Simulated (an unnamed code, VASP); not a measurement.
PbSe in VASP and in the unnamed code

```xyz
2
Lattice="0.0000 3.3989 3.4232 3.3989 0.0000 3.4232 3.3989 3.3989 0.0000" Properties=species:S:1:pos:R:3 pbc="T T T"
Pb    0.0000    0.0000    0.0000
Se    1.6994    1.6994    1.7116
```

Change from the starting cell: biaxial_xy strain -0.7%.

Alike in both runs: task single point; functional HSE06; k mesh 4 × 4 × 4; no spin polarisation.

|  | VASP | unnamed code |
| --- | --- | --- |
| version | VASP 6.6.1 | unnamed code |
| potentials or method | VASP PAW PBE potentials, release 64 (Pb_d, Se) | plane waves, PAW |
| plane-wave cutoff (eV) | 400 | 420 |
| occupations | gaussian, width 0.01 eV | fixed |
| valence electrons in the cell | 20 | 30 |

|  | VASP | unnamed code | unnamed code less VASP |
| --- | --- | --- | --- |
| gap on the k mesh at the Fermi level (eV) | 1.02 | 1.01 | -0.010 |
| pressure (GPa) | 0.5 | 0.6 | +0.07 |

VASP's potentials hold 20 valence electrons a cell and the unnamed code's 30, so a difference there can come from the potentials and not from the codes. The unnamed code's warnings: stress exchange threshold loose, stress scf threshold loose.

Neither program's run includes spin-orbit coupling.

Time and hardware:

|  | VASP | unnamed code |
| --- | --- | --- |
| wall time | not given | 24 s |
| run on | 1 core | 4 threads |
| processor | virtual AMD Turin | not recorded |
| launch command | `mpirun -np 1 vasp_std > vasp.out` | `dft run input.yaml --threads 4 --pin off --max-ram 3686MiB --backend cpu --events-out ev --progress --plain --runs-dir out` |

Each run was timed once on a host shared with other jobs, which can slow it. A run may also have computed things that aren't shown. The unnamed code was a development build. These times show the scale of the cost.
